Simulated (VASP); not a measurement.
Write the native input for VASP 6.6.1 that does the following.

```yaml
Task: single point
Functional: r2SCAN
Potentials_or_basis: VASP PAW PBE potentials, release 64 (Zr_sv)
Cutoff: 520 eV
k_mesh: 18 × 18 × 18
Occupations: gaussian, width 0.15 eV
Spin: no spin polarisation
Dipole_correction: no
Further_INCAR_settings: ALGO = Normal; EDIFF = 1e-06; NBANDS = 12
```

Zr:

```
Zr
1.0
     0.00000    2.25500    2.39030
     2.25500    0.00000    2.39030
     2.25500    2.25500    0.00000
Zr
1
Direct
  0.00000 0.00000 0.00000
```

This cell differs from its parent crystal: strain +0.0600 x Voigt [0, 0, 1, 0, 0, 0].

These files were run (other wordings do the same):

POSCAR

```
Zr
1.0
    0.0000000000      2.2550000000      2.3903000000
    2.2550000000      0.0000000000      2.3903000000
    2.2550000000      2.2550000000      0.0000000000
Zr
1
Direct
    0.0000000000      0.0000000000      0.0000000000
```

INCAR.step1

```
SYSTEM = Zr
PREC = Accurate
ENCUT = 520
ISMEAR = 0
SIGMA = 0.15
LREAL = .False.
LASPH = .True.
NELM = 60
NBANDS = 12
GGA = PE
ALGO = Normal
EDIFF = 1E-4
LWAVE = .True.
LCHARG = .False.
```

INCAR.step2

```
SYSTEM = Zr
PREC = Accurate
ENCUT = 520
EDIFF = 1E-6
ISMEAR = 0
SIGMA = 0.15
LREAL = .False.
LASPH = .True.
NELM = 60
ALGO = Normal
ISIF = 2
LWAVE = .False.
LCHARG = .False.
METAGGA = R2SCAN
LMIXTAU = .True.
NBANDS = 12
ISTART = 1
```

KPOINTS

```
Automatic mesh
0
Gamma
  18 18 18
  0 0 0
```

Potentials or basis: VASP PAW PBE potentials, release 64 (Zr_sv).

Command:

```console
$ cat potpaw_PBE.64/Zr_sv/POTCAR > POTCAR
$ cp INCAR.step1 INCAR
$ mpirun -np 1 vasp_std > vasp.out
$ cp INCAR.step2 INCAR
$ mpirun -np 1 vasp_std > vasp.out
```

Results of the run:

* Pressure: -3.5 GPa
* Band gap on the k mesh: zero (bands 6 and 7 overlap by 1.43 eV)

Caveat: the cell differs from its parent crystal (strain +0.0600 x Voigt [0, 0, 1, 0, 0, 0]); the cell stands under tension; the PAW data sets were made with another functional, which shifts forces and pressure a little.

Run time: 100 s on 1 thread of Intel(R) Xeon(R) 6975P-C (Granite Rapids), with other jobs on the host, peak memory 0.24 GiB.
